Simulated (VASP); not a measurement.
# ZnSe in VASP: further runs

Runs on ZnSe. Level: PBE+D3(BJ). Tasks: single point.

Everything below comes from runs of VASP 6.6.1. Logs are shortened: lines on timing, memory, paths and dates and some standing lists are left out, and cuts for length are marked.

### Step 1. The cell of the first run

The cell holds a slab with vacuum, 2 atoms: a = 4.137 Å, b = 4.137 Å, c = 28.000 Å, α = 90.00°, β = 90.00°, γ = 120.00°.

### Step 2. Single point, PBE+D3(BJ)

INCAR reads:

```
ALGO     = Normal         # electronic algorithm
DIPOL    = 0.5 0.5 0.500
EDIFF    = 1E-6           # SCF threshold, eV
ENCUT    = 400            # plane-wave cutoff, eV
GGA      = PE             # functional
GGA_COMPAT= False        
IDIPOL   = 3            
ISIF     = 2              # what is computed and relaxed
ISMEAR   = 0              # smearing method
IVDW     = 12             # dispersion correction
LASPH    = True           # aspherical terms in the spheres
LCHARG   = False          # write CHGCAR
LDIPOL   = True         
LREAL    = False          # projectors in reciprocal space
LWAVE    = False          # write WAVECAR
NBANDS   = 16             # bands
NELM     = 120            # most SCF steps
NELMDL   = -8           
PREC     = Accurate       # precision mode
SIGMA    = 0.02           # smearing width, eV
```

KPOINTS reads:

```
k-points
0
Gamma
  9 9 1
```

POSCAR reads:

```
ZnSe
1.0
    4.1370000000      0.0000000000      0.0000000000
   -2.0685000000      3.5827470954      0.0000000000
    0.0000000000      0.0000000000     28.0000000000
Zn Se
1 1
Direct
    0.3333333333      0.6666666667      0.5076607143
    0.6666666667      0.3333333333      0.4923392857
```

Potentials or basis: VASP PAW PBE potentials, release 64 (Zn, Se).

Run with:

```bash
$ cat potpaw_PBE.64/Zn/POTCAR potpaw_PBE.64/Se/POTCAR > POTCAR
$ mpirun -np 1 vasp_std > vasp.out
```

OUTCAR:

```text
EDIFF = 1E-6
   ENCUT = 400
   GGA = PE
   ISIF = 2
   ISMEAR = 0
   IVDW = 12
   LASPH = True
   LREAL = False
   NELM = 120
   NELMDL = -8
   PREC = Accurate
 IVDW          = 12

 ion  position               nearest neighbor table
   1  0.333  0.667  0.508-   2 2.43   2 2.43   2 2.43
   2  0.667  0.333  0.492-   1 2.43   1 2.43   1 2.43

  LATTYP: Found a hexagonal cell.
 ALAT       =     4.1370000000
 C/A-ratio  =     6.7681895093

  Lattice vectors:

 A1 = (   4.1370000000,   0.0000000000,   0.0000000000)
 A2 = (  -2.0685000000,   3.5827470954,   0.0000000000)
 A3 = (   0.0000000000,   0.0000000000,  28.0000000000)

Analysis of symmetry for initial positions (statically):
=====================================================================
 Subroutine PRICEL returns:
 Original cell was already a primitive cell.

 Routine SETGRP: Setting up the symmetry group for a
 hexagonal supercell.

 Subroutine GETGRP returns: Found  6 space group operations
 (whereof  6 operations were pure point group operations)
 out of a pool of 24 trial point group operations.

The static configuration has the point symmetry C_3v.

Analysis of symmetry for dynamics (positions and initial velocities):
=====================================================================
 Subroutine PRICEL returns:
 Original cell was already a primitive cell.

 Routine SETGRP: Setting up the symmetry group for a
 hexagonal supercell.

 Subroutine GETGRP returns: Found  6 space group operations
 (whereof  6 operations were pure point group operations)
 out of a pool of 24 trial point group operations.

The dynamic configuration has the point symmetry C_3v.

 Subroutine INISYM returns: Found  6 space group operations
 (whereof  6 operations are pure point group operations),
 and found     1 'primitive' translations

----------------------------------------------------------------------------------------

                                     Primitive cell

  volume of cell :     415.0111

  direct lattice vectors                    reciprocal lattice vectors
     4.137000000  0.000000000  0.000000000     0.241721054  0.139557716  0.000000000
    -2.068500000  3.582747095  0.000000000     0.000000000  0.279115431  0.000000000
     0.000000000  0.000000000 28.000000000     0.000000000  0.000000000  0.035714286

  length of vectors
     4.137000000  4.137000000 28.000000000     0.279115431  0.279115431  0.035714286

[... 72 lines left out ...]
   NFREE  =      0    steps in history (QN), initial steepest desc. (CG)
   ISIF   =      2    stress and relaxation
   ISYM   =      2    0-nonsym 1-usesym 2-fastsym
   POTIM  = 0.5000    time-step for ionic-motion
   TEBEG  =    0.0;   TEEND  =   0.0 temperature during run
   PSTRESS=    0.0 pullay stress
   NELECT =      18.0000    total number of electrons
   NUPDOWN=      -1.0000    fix difference up-down
   EMIN   =  10.00;   EMAX   =-10.00  energy-range for DOS
   EFERMI =   0.00;   METHOD = LEGACY
   ISMEAR =     0;   SIGMA  =   0.02  broadening in eV -4-tet -1-fermi 0-gaus
   EFERMI_NEDOS =   21; number of points for ismear=-14 and -15
   IALGO  =     38    algorithm
   IMIX   =      4    mixing-type and parameters
     AMIX     =   0.40;   BMIX     =  1.00
     AMIX_MAG =   1.60;   BMIX_MAG =  1.00
  volume/ion in A,a.u.               =     207.51      1400.32
  Fermi-wavevector in a.u.,A,eV,Ry     =   0.575191  1.086954  4.501422  0.330845
  Thomas-Fermi vector in A             =   1.617187
   LORBIT       =      0    0 simple, 1 ext, 2 COOP (PROOUT), +10 PAW based schemes
   GGA     = PE    functional components
   LHFCALC =     F    Hartree Fock is set to
   AEXX    =    0.0000 exact exchange contribution
   IVDW    =    12    specifies the selected vdW correction
   LEPSILON=     F    determine dielectric tensor
   LRPA    =     F    only Hartree local field effects (RPA)
 non-spin polarized calculation
 Gauss-broadening in eV      SIGMA  =   0.02
  energy-cutoff  :      400.00
  volume of cell :      415.01
 maximum number of plane-waves:      7560
 NGX is ok and might be reduce to    28
   NGX = 13   NGY = 13   NGZ = 91

 dipolmoment           0.000000      0.000000      0.000003 electrons x Angstroem

 number of electron      18.0000018 magnetization

 dipolmoment           0.000000      0.000000     -0.071940 electrons x Angstroem

 Free energy of the ion-electron system (eV)
  ---------------------------------------------------
  ext. energy  EPLUGINS =         0.00000000
  ---------------------------------------------------
  free energy    TOTEN  =        -5.51497999 eV

  energy without entropy =       -5.51497999  energy(sigma->0) =       -5.51497999

 E-fermi :  -4.9598     XC(G=0):  -1.4828

 val. band max:       -5.0899696725   @ k =   0.0000   0.0000   0.0000
 cond. band min:      -3.3548445724   @ k =   0.0000   0.0000   0.0000
 fundamental gap:      1.7351251001
 Fermi energy:        -4.9597740606

 k-point     1 :       0.0000    0.0000    0.0000
  band No.  band energies     occupation
      1     -17.0469      2.00000
      2     -11.2246      2.00000
      3     -11.2246      2.00000
      4     -10.8998      2.00000
      5     -10.8998      2.00000
      6     -10.8784      2.00000
[... 205 lines left out ...]
      3     -11.0253      2.00000
      4     -10.9623      2.00000
      5     -10.9092      2.00000
      6     -10.6344      2.00000
[... 8 lines left out ...]
     15       3.8710      0.00000
     16       4.0185      0.00000

------------------------ aborting loop because EDIFF is reached ----------------------------------------

 vacuum level on the upper side and lower side of the slab       (xc-potential included)        -0.437         0.423

 Edisp (eV)   -0.25959

 E8    (eV) :    -0.1161

  FORCE on cell =-STRESS in cart. coord.  units (eV):
  Direction    XX          YY          ZZ          XY          YZ          ZX
  --------------------------------------------------------------------------------------
  -------------------------------------------------------------------------------------
  Total      -1.45128    -1.45128    -0.17119     0.00000     0.00000     0.00000
  in kB      -5.60275    -5.60275    -0.66089     0.00000     0.00000     0.00000
  external pressure =       -3.96 kB  Pullay stress =        0.00 kB

 VOLUME and BASIS-vectors are now :
 -----------------------------------------------------------------------------
  energy-cutoff  :      400.00
  volume of cell :      415.01
      direct lattice vectors                 reciprocal lattice vectors
     4.137000000  0.000000000  0.000000000     0.241721054  0.139557716  0.000000000
    -2.068500000  3.582747095  0.000000000     0.000000000  0.279115431  0.000000000
     0.000000000  0.000000000 28.000000000     0.000000000  0.000000000  0.035714286

 POSITION                                       TOTAL-FORCE (eV/Angst)
 -----------------------------------------------------------------------------------
     -0.00000      2.38850     14.21450        -0.000000      0.000000     -0.239126
      2.06850      1.19425     13.78550         0.000000     -0.000000      0.239126
 -----------------------------------------------------------------------------------
    total drift:                               -0.000002      0.000001      0.000281

  FREE ENERGIE OF THE ION-ELECTRON SYSTEM (eV)
  ---------------------------------------------------
  free  energy   TOTEN  =        -5.7745729068 eV

  energy  without entropy=       -5.7745729068  energy(sigma->0) =       -5.77457291

 vacuum level on the upper side and lower side of the slab         0.315         1.194
```

Run time: 2.1 min. Hardware: 1 thread of Intel Xeon 8481C, shared host; peak memory 0.41 GiB.

What came out:

```yaml
Free_energy: -5.7746 eV
Largest_force: 0.239 eV/Å
Band_gap_on_the_k_mesh: 1.74 eV
Dispersion_energy_per_atom: -0.130 eV
```

Forces in eV/Å, atoms in the order of the input:
```
Zn   0.000  0.000 -0.239
Se   0.000  0.000  0.239
```

### Step 3. Single point, PBE+D3(BJ)

This run uses another cell than the first one.

INCAR reads:

```
ALGO = Normal
DIPOL = 0.5 0.5 0.500
EDIFF = 1E-6
ENCUT = 400
GGA = PE
GGA_COMPAT = False
IDIPOL = 3
ISIF = 2
ISMEAR = 0
IVDW = 12
LASPH = True
LCHARG = False
LDIPOL = True
LREAL = False
LWAVE = False
NBANDS = 16
NELM = 120
NELMDL = -8
PREC = Accurate
SIGMA = 0.02
```

KPOINTS is that of step 2.

POSCAR reads:

```
ZnSe
1.0
    3.8110000000      0.0000000000      0.0000000000
   -1.9055000000      3.3004228138      0.0000000000
    0.0000000000      0.0000000000     28.0000000000
Zn Se
1 1
Direct
    0.3333333333      0.6666666667      0.5051071429
    0.6666666667      0.3333333333      0.4948928571
```

Potentials or basis: VASP PAW PBE potentials, release 64 (Zn, Se).

Run with:

```bash
$ cat potpaw_PBE.64/Zn/POTCAR potpaw_PBE.64/Se/POTCAR > POTCAR
$ mpirun -np 1 vasp_std > vasp.out
```

Wall time 96 s (1 thread of Intel Xeon 8481C, shared host); peak memory 0.37 GiB.

It converged, with:

```yaml
Free_energy: -5.4708 eV
Largest_force: 0.425 eV/Å
Band_gap_on_the_k_mesh: 2.54 eV
Dispersion_energy_per_atom: -0.158 eV
```

Forces in eV/Å, atoms in the order of the input:
```
Zn   0.000  0.000  0.425
Se   0.000  0.000 -0.425
```

Levels at points of the mesh, in eV from the valence-band top:
```tsv
k point	band 5	band 6	band 7	band 8	band 9	band 10	band 11	band 12	band 13	band 14
(0.00, 0.00, 0.00)	-6.45	-6.35	-2.45	0.00	0.00	2.54	4.52	5.22	5.33	5.85
```

### Step 4. Single point, PBE+D3(BJ)

This run uses another cell than the first one.

INCAR reads:

```
SYSTEM = ZnSe
PREC = Accurate ; ENCUT = 400
EDIFF = 1E-6 ; ISMEAR = 0
SIGMA = 0.02 ; LREAL = .False.
LASPH = .True. ; NELM = 120
ALGO = Normal ; ISIF = 2
LWAVE = .False. ; LCHARG = .False.
LDIPOL = .True. ; IDIPOL = 3
DIPOL = 0.5 0.5 0.500 ; GGA = PE
IVDW = 12 ; NBANDS = 16
GGA_COMPAT = .False. ; NELMDL = -8
```

KPOINTS reads:

```
Automatic mesh
0
Gamma
  9 9 1
  0 0 0
```

POSCAR reads:

```
ZnSe
1.0
    4.0720000000      0.0000000000      0.0000000000
   -2.0360000000      3.5264554442      0.0000000000
    0.0000000000      0.0000000000     28.0000000000
Zn Se
1 1
Direct
    0.3333333333      0.6666666667      0.5025535714
    0.6666666667      0.3333333333      0.4974464286
```

Potentials or basis: VASP PAW PBE potentials, release 64 (Zn, Se).

Run with:

```bash
$ cat potpaw_PBE.64/Zn/POTCAR potpaw_PBE.64/Se/POTCAR > POTCAR
$ mpirun -np 1 vasp_std > vasp.out
```

OUTCAR:

```text
SYSTEM = ZnSe
   PREC = Accurate
   ENCUT = 400
   EDIFF = 1E-6
   ISMEAR = 0
   LREAL = .False.
   LASPH = .True.
   NELM = 120
   ISIF = 2
   GGA = PE
   IVDW = 12
   NELMDL = -8
 IVDW          = 12

 ion  position               nearest neighbor table
   1  0.333  0.667  0.503-   2 2.36   2 2.36   2 2.36
   2  0.667  0.333  0.497-   1 2.36   1 2.36   1 2.36

  LATTYP: Found a hexagonal cell.
 ALAT       =     4.0720000000
 C/A-ratio  =     6.8762278978

  Lattice vectors:

 A1 = (   4.0720000000,   0.0000000000,   0.0000000000)
[... 408 lines left out ...]
 Edisp (eV)   -0.27087

 E8    (eV) :    -0.1214

  FORCE on cell =-STRESS in cart. coord.  units (eV):
  Direction    XX          YY          ZZ          XY          YZ          ZX
  --------------------------------------------------------------------------------------
  -------------------------------------------------------------------------------------
  Total       0.09622     0.09622    -0.06422     0.00000     0.00000     0.00000
  in kB       0.38341     0.38341    -0.25590     0.00000     0.00000     0.00000
  external pressure =        0.17 kB  Pullay stress =        0.00 kB

 VOLUME and BASIS-vectors are now :
 -----------------------------------------------------------------------------
  energy-cutoff  :      400.00
  volume of cell :      402.07
      direct lattice vectors                 reciprocal lattice vectors
     4.072000000  0.000000000  0.000000000     0.245579568  0.141785430  0.000000000
    -2.036000000  3.526455444  0.000000000     0.000000000  0.283570859  0.000000000
     0.000000000  0.000000000 28.000000000     0.000000000  0.000000000  0.035714286

 POSITION                                       TOTAL-FORCE (eV/Angst)
 -----------------------------------------------------------------------------------
     -0.00000      2.35097     14.07150        -0.000000      0.000000      0.024515
      2.03600      1.17549     13.92850         0.000000     -0.000000     -0.024515
 -----------------------------------------------------------------------------------
    total drift:                               -0.000007      0.000006      0.000200

  FREE ENERGIE OF THE ION-ELECTRON SYSTEM (eV)
  ---------------------------------------------------
  free  energy   TOTEN  =        -5.8129673553 eV

  energy  without entropy=       -5.8129673553  energy(sigma->0) =       -5.81296736

 vacuum level on the upper side and lower side of the slab         0.637         0.939
```

OSZICAR:

```text
N       E                     dE             d eps       ncg     rms          rms(c)
DAV:   1     0.779464259675E+02    0.77946E+02   -0.52917E+03   424   0.616E+02
DAV:   2     0.300620822748E+01   -0.74940E+02   -0.71071E+02   472   0.158E+02
DAV:   3    -0.574886877193E+01   -0.87551E+01   -0.87029E+01   424   0.484E+01
[... 16 lines left out ...]
DAV:  20    -0.554208606701E+01   -0.58359E-05   -0.11172E-07   416   0.183E-03    0.583E-04
DAV:  21    -0.554209217686E+01   -0.61098E-05   -0.13342E-07   376   0.184E-03    0.350E-04
DAV:  22    -0.554209353492E+01   -0.13581E-05   -0.30674E-08   368   0.788E-04    0.211E-04
DAV:  23    -0.554209490532E+01   -0.13704E-05   -0.23775E-08   336   0.546E-04    0.947E-05
DAV:  24    -0.554209543261E+01   -0.52729E-06   -0.63248E-09   344   0.281E-04
   1 F= -.58129674E+01 E0= -.58129674E+01  d E =-.772599E-16
```

Run time: 97 s. Hardware: 1 thread of Intel Xeon 8481C, shared host; peak memory 0.41 GiB.

Results:

| Item | Value |
| --- | --- |
| Free energy | -5.8130 eV |
| Largest force | 0.025 eV/Å |
| Band gap on the k mesh | 1.84 eV (least direct gap 1.85 eV) |
| Dispersion energy per atom | -0.135 eV |

Forces on the atoms (eV/Å):
```
Zn   0.000  0.000  0.025
Se   0.000  0.000 -0.025
```

### Step 5. Single point, PBE+D3(BJ)

This run uses another cell than the first one.

INCAR reads:

```
SYSTEM = ZnSe
PREC     = Accurate       ! precision mode
ENCUT    = 400            ! plane-wave cutoff, eV
EDIFF    = 1E-6           ! SCF threshold, eV
ISMEAR   = 0              ! smearing method
SIGMA    = 0.02           ! smearing width, eV
LREAL    = .False.        ! projectors in reciprocal space
LASPH    = .True.         ! aspherical terms in the spheres
NELM     = 120            ! most SCF steps
ALGO     = Normal         ! electronic algorithm
ISIF     = 2              ! what is computed and relaxed
LWAVE    = .False.        ! write WAVECAR
LCHARG   = .True.         ! write CHGCAR
LDIPOL   = .True.       
IDIPOL   = 3            
DIPOL    = 0.5 0.5 0.500
GGA      = PE             ! functional
IVDW     = 12             ! dispersion correction
LELF     = .True.         ! ELF
LVHAR    = .True.       
LVACPOTAV= .True.       
NBANDS   = 16             ! bands
GGA_COMPAT= .False.      
NELMDL   = -8
```

KPOINTS reads:

```
regular mesh
0
Gamma
  9 9 1
  0 0 0
```

POSCAR reads:

```
ZnSe
1.0
    4.0070000000      0.0000000000      0.0000000000
   -2.0035000000      3.4701637930      0.0000000000
    0.0000000000      0.0000000000     28.0000000000
Zn Se
1 1
Direct
    0.3333333333      0.6666666667      0.5101964286
    0.6666666667      0.3333333333      0.4898035714
```

Run with:

```bash
$ cat potpaw_PBE.64/Zn/POTCAR potpaw_PBE.64/Se/POTCAR > POTCAR
$ mpirun -np 1 vasp_std > vasp.out
```

Wall time 1.7 min (1 thread of AMD EPYC (Zen 3), shared host); peak memory 0.37 GiB.

Results (log left out):

```yaml
Free_energy: -5.7757 eV
Largest_force: 0.313 eV/Å
Band_gap_on_the_k_mesh: 2.01 eV
Dispersion_energy_per_atom: -0.140 eV
```

Forces on the atoms (eV/Å):
```
Zn   0.000  0.000 -0.313
Se   0.000  0.000  0.313
```

Levels at points of the mesh, in eV from the valence-band top:
| k point | band 5 | band 6 | band 7 | band 8 | band 9 | band 10 | band 11 | band 12 | band 13 | band 14 |
| --- | --- | --- | --- | --- | --- | --- | --- | --- | --- | --- |
| (0.00, 0.00, 0.00) | -6.02 | -6.02 | -2.04 | 0.00 | 0.00 | 2.01 | 4.14 | 5.04 | 5.60 | 5.82 |

### Step 6. Single point, PBE+D3(BJ)

INCAR reads:

```
SYSTEM = ZnSe
  ALGO = Normal
  DIPOL = 0.5 0.5 0.500
  EDIFF = 1E-6
  ENCUT = 400
  GGA = PE
  GGA_COMPAT = .False.
  IDIPOL = 3
  ISIF = 2
  ISMEAR = 0
  IVDW = 12
  LASPH = .True.
  LCHARG = .False.
  LDIPOL = .True.
  LREAL = .False.
  LWAVE = .False.
  NBANDS = 16
  NELM = 120
  NELMDL = -8
  PREC = Accurate
  SIGMA = 0.02
```

KPOINTS reads:

```
k-points
0
Gamma
  9 9 1
  0 0 0
```

POSCAR reads:

```
ZnSe
1.0
    4.1370000000      0.0000000000      0.0000000000
   -2.0685000000      3.5827470954      0.0000000000
    0.0000000000      0.0000000000     28.0000000000
Zn Se
1 1
Direct
    0.3333333333      0.6666666667      0.5101964286
    0.6666666667      0.3333333333      0.4898035714
```

Potentials or basis: VASP PAW PBE potentials, release 64 (Zn, Se).

Run with:

```bash
$ cat potpaw_PBE.64/Zn/POTCAR potpaw_PBE.64/Se/POTCAR > POTCAR
$ mpirun -np 1 vasp_std > vasp.out
```

Wall time 1.7 min (1 thread of Intel Xeon 8481C, shared host); peak memory 0.4 GiB.

It converged, with:

| Quantity | Value |
| --- | --- |
| Free energy | -5.7224 eV |
| Largest force | 0.512 eV/Å |
| Band gap on the k mesh | 1.76 eV |
| Dispersion energy per atom | -0.129 eV |

Forces on the atoms (eV/Å):
```
Zn   0.000  0.000 -0.512
Se   0.000  0.000  0.512
```

Levels at points of the mesh, in eV from the valence-band top:
```csv
k point,band 7,band 8,band 9,band 10,band 11,band 12
"(0.00, 0.00, 0.00)",-1.70,0.00,0.00,1.76,4.29,5.28
```

### Step 7. Summary

```csv
cell,gap on the mesh (eV),largest force (eV/Å)
"a = 4.137, b = 4.137, c = 28.000 Å, angles 90.0, 90.0, 120.0°, 2 atoms, atomic positions A",1.74,0.24
"a = 3.811, b = 3.811, c = 28.000 Å, angles 90.0, 90.0, 120.0°, 2 atoms, atomic positions B",2.54,0.43
"a = 4.072, b = 4.072, c = 28.000 Å, angles 90.0, 90.0, 120.0°, 2 atoms, atomic positions C",1.84,0.02
"a = 4.007, b = 4.007, c = 28.000 Å, angles 90.0, 90.0, 120.0°, 2 atoms, atomic positions D",2.01,0.31
"a = 4.137, b = 4.137, c = 28.000 Å, angles 90.0, 90.0, 120.0°, 2 atoms, atomic positions D",1.76,0.51
```

Alike in all rows: task single point; level PBE+D3(BJ); potentials or basis VASP PAW PBE potentials, release 64 (Zn, Se); no spin polarisation; k mesh 9 × 9 × 1; cutoff (eV) 400; smearing gaussian 0.02 eV.

Absolute energies hang on the potentials; compare differences alone.
